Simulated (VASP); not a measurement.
**Tl15AgCl16 (a cell with a defect): single point with PBE**

System: Tl15AgCl16 (a cell with a defect).

```xyz
32
Lattice="0.0000 7.6680 7.6680 7.6680 0.0000 7.6680 7.6680 7.6680 0.0000" Properties=species:S:1:pos:R:3 pbc="T T T"
Ag    0.0000    0.0000    0.0000
Tl    0.0000    3.8340    3.8340
Tl    3.8340    0.0000    3.8340
Tl    3.8340    3.8340    0.0000
Tl    3.8340    3.8340    3.8340
Tl    3.8340    3.8340    7.6680
Tl    3.8340    7.6680    3.8340
Tl    3.7494    7.6680    7.6680
Tl    7.6680    3.8340    3.8340
Tl    7.6680    3.7494    7.6680
Tl    7.6680    7.6680    3.7494
Tl    7.6680    7.6680    7.6680
Tl    7.6680    7.6680   11.5866
Tl    7.6680   11.5866    7.6680
Tl   11.5866    7.6680    7.6680
Tl   11.5020   11.5020   11.5020
Cl    1.8188    1.8188    1.8188
Cl    1.8188    5.8492    5.8492
Cl    5.8492    1.8188    5.8492
Cl    5.8492    5.8492    1.8188
Cl    5.7139    5.7139    5.7139
Cl    5.7139    5.7139    9.6221
Cl    5.7139    9.6221    5.7139
Cl    5.7139    9.6221    9.6221
Cl    9.6221    5.7139    5.7139
Cl    9.6221    5.7139    9.6221
Cl    9.6221    9.6221    5.7139
Cl    9.6221    9.6221    9.6221
Cl    9.4868    9.4868   13.5172
Cl    9.4868   13.5172    9.4868
Cl   13.5172    9.4868    9.4868
Cl   13.5172   13.5172   13.5172
```

| Property | Result |
| --- | --- |
| Program | VASP 6.6.1 |
| Task | single point |
| Functional | PBE |
| Potentials or basis | VASP PAW PBE potentials, release 64 (Ag, Tl_d, Cl) |
| Cutoff | 520 eV |
| k mesh | 2 × 2 × 2 |
| Occupations | fermi-dirac, width 0.01 eV |
| Spin | no spin polarisation |

| Quantity | Value |
| --- | --- |
| Pressure | 0.8 GPa |
| Largest force | 0.016 eV/Å |
| Band gap on the k mesh | 2.14 eV |

Forces on the atoms (eV/Å):
```
Ag   0.000  0.000  0.000
Tl   0.000  0.000  0.000
Tl   0.000  0.000  0.000
Tl   0.000  0.000  0.000
Tl   0.000  0.000  0.000
Tl   0.000  0.000  0.000
Tl   0.000  0.000  0.000
Tl   0.006  0.000  0.000
Tl   0.000  0.000  0.000
Tl   0.000  0.006  0.000
Tl   0.000  0.000  0.006
Tl   0.000  0.000  0.000
Tl   0.000  0.000 -0.006
Tl   0.000 -0.006  0.000
Tl  -0.006  0.000  0.000
Tl   0.000  0.000  0.000
Cl   0.001  0.001  0.001
Cl   0.001 -0.001 -0.001
Cl  -0.001  0.001 -0.001
Cl  -0.001 -0.001  0.001
Cl  -0.009 -0.009 -0.009
Cl  -0.009 -0.009  0.009
Cl  -0.009  0.009 -0.009
Cl  -0.009  0.009  0.009
Cl   0.009 -0.009 -0.009
Cl   0.009 -0.009  0.009
Cl   0.009  0.009 -0.009
Cl   0.009  0.009  0.009
Cl   0.001  0.001 -0.001
Cl   0.001 -0.001  0.001
Cl  -0.001  0.001  0.001
Cl  -0.001 -0.001 -0.001
```

Levels at points of the mesh, in eV from the valence-band top:
```tsv
k point	band 156	band 157	band 158	band 159	band 160	band 161	band 162	band 163
(0.00, 0.00, 0.00)	-0.57	-0.29	0.00	0.00	2.14	2.14	2.14	2.62
(0.50, 0.00, 0.00)	-0.41	-0.41	-0.38	-0.38	2.65	3.22	3.22	3.22
(0.50, 0.50, 0.00)	-0.68	-0.47	-0.47	-0.45	2.66	3.37	3.37	3.49
```

Wall time 110 s on 1 × NVIDIA H100 80GB with 1 thread of AMD EPYC 7R13 Processor (Zen 3) (shared host), peak memory 1.9 GiB.

Caveat: spin-orbit coupling is left out, which moves the levels of the heavy elements.
